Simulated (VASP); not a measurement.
Set up this calculation in VASP 6.6.1, as the native input.

- Task: single point
- Functional: PBE
- Potentials or basis: VASP PAW PBE potentials, release 64 (Si, F)
- Cutoff: 600 eV
- k mesh: 6 × 6 × 5
- Occupations: gaussian, width 0.2 eV
- Spin: no spin polarisation
- Dipole correction: no
- Further INCAR settings: ALGO = Normal; EDIFF = 1e-06; NBANDS = 16

The structure of SiF2 lies in POSCAR:

```
SiF2
1.0
    3.7297306663     -0.0000000029      0.0000000000
   -1.8648653306      3.2300415077      0.0000000000
    0.0000000000      0.0000000000      2.4911712453
Si F
1 2
Direct
    0.0000000000      0.0000000000      0.5000000000
    0.3333333333      0.6666666667      0.5000000000
    0.6666666667      0.3333333333      0.5000000000
```

The cell was generated, and may not be a known phase.

One way to write it, as run:

INCAR

```
ALGO = Normal
EDIFF = 1E-6
ENCUT = 600
GGA = PE
GGA_COMPAT = F
ISIF = 2
ISMEAR = 0
LASPH = T
LCHARG = T
LELF = T
LREAL = F
LVHAR = T
LWAVE = F
NBANDS = 16
NELM = 120
PREC = Accurate
SIGMA = 0.2
```

KPOINTS

```
k-points
0
Gamma
  6 6 5
```

Potentials or basis: VASP PAW PBE potentials, release 64 (Si, F).

Command:

```sh
$ cat potpaw_PBE.64/Si/POTCAR potpaw_PBE.64/F/POTCAR > POTCAR
$ mpirun -np 1 vasp_std > vasp.out
```

Results of the run:

```yaml
Pressure: -0.4 GPa
Band_gap_on_the_k_mesh: 3.04 eV (least direct gap 3.22 eV)
```

Caveat: the k points lie up to 0.50 Å⁻¹ apart.

Wall time 9.9 s on 1 thread of Intel(R) Xeon(R) Processor (Emerald Rapids), on a shared host, peak memory 0.14 GiB.
